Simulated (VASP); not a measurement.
K, in a box:

```
CELL_PARAMETERS angstrom
10.50000 0.00000 0.00000
0.00000 11.00000 0.00000
0.00000 0.00000 11.50000
ATOMIC_POSITIONS crystal
K 0.50000 0.50455 0.50000
```

Base run:

- Program: VASP 6.6.1
- Functional: PBEsol
- Potentials or basis: VASP PAW PBE potentials, release 64 (K_sv)
- Cutoff: 400 eV
- k mesh: 1 × 1 × 1
- Occupations: gaussian, width 0.005 eV
- Spin: collinear spin
- Starting moments: [0.5] μB

Its results: gap between the frontier levels 1.02 eV; net moment 1.00 μB per cell; site moments K +0.03 μB.

**Question.** After a change of settings the same cell gave: gap between the frontier levels 0.65 eV; net moment 1.00 μB per cell; site moments K +0.04 μB. Which change was it?
A. functional from PBEsol to PBE; dispersion from none to D3(BJ)
B. functional from PBEsol to revPBE; dispersion from none to D3(BJ)
C. functional from PBEsol to LDA; potentials or basis from VASP PAW PBE potentials, release 64 (K_sv) to VASP PAW LDA potentials, release 64 (K_sv)

**Answer.** C.

Wall-clock times: LDA single point, 86 s; revPBE+D3(BJ) single point, 3.9 min; PBE+D3(BJ) single point, 4.3 min; PBEsol single point, 5.3 min. They ran on one MPI rank of Intel Xeon (Emerald Rapids) or Intel Xeon 8481C. Each time covers all that its run computed. The hosts were shared with other jobs, which can slow a run.
